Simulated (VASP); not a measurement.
Input of a VASP 6.6.1 run:

INCAR

```
SYSTEM = Dy3Be2Se
PREC = Accurate
ENCUT = 600
EDIFF = 1E-7
ISMEAR = 0
SIGMA = 0.1
LREAL = .FALSE.
LASPH = .TRUE.
NELM = 200
ALGO = Normal
ISIF = 3
LWAVE = .FALSE.
LCHARG = .FALSE.
GGA = PE
IBRION = 2
NSW = 90
EDIFFG = -0.04
GGA_COMPAT = .FALSE.
NELMIN = 4
LMAXMIX = 6
```

KPOINTS

```
Automatic mesh
0
G
  6 6 4
  0 0 0
```

Contents of POSCAR:

```
Dy3Be2Se
1.0
    5.0419570057      0.0000000000      0.0000000000
   -2.5209785029      4.3664628518      0.0000000000
    0.0000000000      0.0000000000      5.6533236203
Dy Be Se
3 2 1
Direct
    0.3333333333      0.6666666667      0.5000000000
    0.6666666667      0.3333333333      0.5000000000
    0.0000000000      0.0000000000      0.0000000000
    0.3333333333      0.6666666667      0.0000000000
    0.6666666667      0.3333333333      0.0000000000
    0.0000000000      0.0000000000      0.5000000000
```

Potentials or basis: VASP PAW PBE potentials, release 64 (Dy_3, Be, Se), 4f in core.

Launch:

```console
$ cat potpaw_PBE.64/Dy_3/POTCAR potpaw_PBE.64/Be/POTCAR potpaw_PBE.64/Se/POTCAR > POTCAR
$ mpirun -np 1 vasp_std > vasp.out
```

Task: Predict the band gap on the k mesh.

Result: Zero (an odd number of electrons rules out a gap without spin polarisation).

Task: Estimate the relaxed cell.

Result: a = 5.070 Å, b = 5.070 Å, c = 5.668 Å, α = 90.00°, β = 90.00°, γ = 120.00°.

Step by step:
| step | energy change (eV) | largest force (eV/Å) | pressure (GPa) | volume (Å³) |
| --- | --- | --- | --- | --- |
| 1 | 0.0000 | 0.0000 | 0.73 | 124.46 |
| 2 | -0.0035 | 0.0000 | -0.09 | 126.16 |

Caveat: spin-orbit coupling is left out, which moves the levels of the heavy elements; the 4f electrons are frozen in the core, so they carry no moment and show no levels; the run has no spin polarisation. Spin polarisation is off, so any magnetic state and its effect on volume and gap are missing.

The PBE cell relaxation behind this (6 atoms in its input) took 68 s of wall time on one MPI rank of Intel Xeon 6975P-C (Granite Rapids). The host was shared with other jobs.
